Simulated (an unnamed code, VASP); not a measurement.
## Two plane-wave programs on HfSi

```xyz
8
Lattice="6.8659 0.0000 0.0000 0.0000 3.7718 0.0000 0.0000 0.0000 5.2283" Properties=species:S:1:pos:R:3 pbc="T T T"
Hf    1.2035    0.9430    0.6559
Hf    2.2295    2.8289    3.2700
Hf    4.6364    0.9430    1.9583
Hf    5.6624    2.8289    4.5724
Si    0.2938    0.9430    3.3400
Si    3.1391    2.8289    0.7258
Si    3.7268    0.9430    4.5024
Si    6.5721    2.8289    1.8883
```

Alike in both runs: functional r2SCAN; k mesh 4 × 8 × 6; occupations fermi-dirac, width 0.1 eV; no spin polarisation.

The unnamed code relaxed the structure, and its values are those at the end. VASP's run is a single point on that final structure, the one shown.

```csv
,VASP,unnamed code
version,VASP 6.6.1,unnamed code
potentials or method,"VASP PAW PBE potentials, release 64 (Hf_pv, Si), cutoff 520 eV",PAW plane waves
valence electrons in the cell,56,120
```

The unnamed code gave:

| Property | Result |
| --- | --- |
| gap on the k mesh at the Fermi level (eV) | none |
| pressure (GPa) | 0.0 |
| rms of the force components (eV/Å) | 0.004 |

Estimate VASP's values.

gap on the k mesh at the Fermi level (eV): none; pressure (GPa): -0.4; rms of the force components (eV/Å): 0.003.

VASP's potentials were made for PBE, not for r2SCAN. A gap of «none» marks a metal or a gap that the smearing closes. With one functional, cell and mesh, what is left measures potentials, basis and numerics. VASP's potentials hold 56 valence electrons a cell and the unnamed code's 120, so a difference there can come from the potentials and not from the codes.

Neither program's run includes spin-orbit coupling.

How long it took:

|  | unnamed code | VASP |
| --- | --- | --- |
| wall time | 173 s | not given |
| run on | 2 threads | 1 core |
| processor | Intel Xeon Platinum 8488C (Sapphire Rapids) | Intel Xeon 6975P-C (Granite Rapids) |
| launch command | `dft run input.yaml --threads 2 --pin off --max-ram 5632MiB --backend cpu --events-out ev --progress --plain --runs-dir out` | `mpirun -np 1 vasp_std > vasp.out` |

Each run was timed once on a host shared with other jobs, which can slow it. The unnamed code's time covers its whole relaxation, of 6 steps. The unnamed code was a development build.
